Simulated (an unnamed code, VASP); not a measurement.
Ti in VASP and in the unnamed code

```
Ti
1.0
    -1.72305    1.72305    1.55895
     1.72305   -1.72305    1.55895
     1.72305    1.72305   -1.55895
Ti
1
Direct
  0.00000 0.00000 0.00000
```

Change from the starting cell: strain +0.050 along x and y, -0.050 along z, atoms carried along.

Alike in both runs: task single point; functional r2SCAN; k mesh 20 × 20 × 20; occupations gaussian, width 0.15 eV; no spin polarisation.

|  | VASP | unnamed code |
| --- | --- | --- |
| version | VASP 6.6.1 | unnamed code |
| potentials or method | VASP PAW PBE potentials, release 64 (Ti_sv) | scalar-relativistic, plane waves, PAW |
| plane-wave cutoff (eV) | 520 | 500 |
| valence electrons in the cell | 12 | 12 |

|  | VASP | unnamed code | unnamed code less VASP |
| --- | --- | --- | --- |
| gap on the k mesh at the Fermi level (eV) | none | none | - |
| pressure (GPa) | -6.8 | -7.1 | -0.25 |
| traceless stress, the component that is largest in VASP (GPa) | -0.85 | -0.87 | -0.016 |

VASP's potentials were made for PBE, not for r2SCAN. A gap of «none» marks a metal or a gap that the smearing closes.

How long it took:

|  | VASP | unnamed code |
| --- | --- | --- |
| wall time | not given | 37 s |
| run on | 1 core | 1 thread |
| processor | AMD EPYC 7R43 (Zen 3) | Intel Xeon at 2.5 GHz (Skylake/Cascade Lake) |
| launch command | `mpirun -np 1 vasp_std > vasp.out` | `dft run input.yaml --threads 1 --pin off --max-ram 2560MiB --backend cpu --events-out ev --progress --plain --runs-dir out` |

Each time is that of a single run on a host shared with other jobs, which can slow it. A time includes anything else that the run computed. The unnamed code was a development build.
